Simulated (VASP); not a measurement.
A run of VASP 6.6.1 is set up as follows.

Contents of POSCAR:

```
PmCd2
1.0
    5.0582370545      0.0000000000      0.0000000000
   -2.5291185272      4.3805617876      0.0000000000
    0.0000000000      0.0000000000      3.2470128950
Pm Cd
1 2
Direct
    0.0000000000      0.0000000000      0.0000000000
    0.3333333333      0.6666666667      0.4979070889
    0.6666666667      0.3333333333      0.5020929111
```

Contents of INCAR.step1:

```
PREC = Accurate
ENCUT = 520
EDIFF = 1E-7
ISMEAR = 0
SIGMA = 0.05
LREAL = F
LASPH = T
NELM = 150
ALGO = Normal
ISIF = 2
LWAVE = F
LCHARG = T
ISPIN = 2
MAGMOM = 5.1 0 0
LMAXMIX = 6
GGA = PS
NBANDS = 30
```

Contents of KPOINTS.step1:

```
Automatic mesh
0
Gamma
  8 8 10
```

The input INCAR.step2:

```
PREC = Accurate
ENCUT = 520
EDIFF = 1E-7
ISMEAR = -5
SIGMA = 0.05
LREAL = F
LASPH = T
NELM = 150
ALGO = Normal
ISIF = 2
LWAVE = F
LCHARG = F
ISPIN = 2
MAGMOM = 5.1 0 0
LORBIT = 10
LMAXMIX = 6
GGA = PS
NBANDS = 30
NEDOS = 2001
ICHARG = 11
```

The input KPOINTS.step2:

```
Automatic mesh
0
Gamma
  12 12 15
```

Potentials or basis: VASP PAW PBE potentials, release 64 (Pm, Cd).

The run is started by

```sh
$ cat potpaw_PBE.64/Pm/POTCAR potpaw_PBE.64/Cd/POTCAR > POTCAR
$ cp INCAR.step1 INCAR
$ cp KPOINTS.step1 KPOINTS
$ mpirun -np 1 vasp_std > vasp.out
$ cp INCAR.step2 INCAR
$ cp KPOINTS.step2 KPOINTS
$ mpirun -np 1 vasp_std > vasp.out
```

(1) Estimate the net moment.

(2) Estimate the site moments.

Answers

(1) 4.93 μB per cell.

(2) Pm +4.52; Cd -0.00 μB.

Caveat: the magnetic or orbital state may not be the lowest.

Cost: the VASP run behind this (3 atoms in its input) took 8.8 min of wall time on one MPI rank of Intel Xeon 6975P-C (Granite Rapids). The host was shared with other jobs.
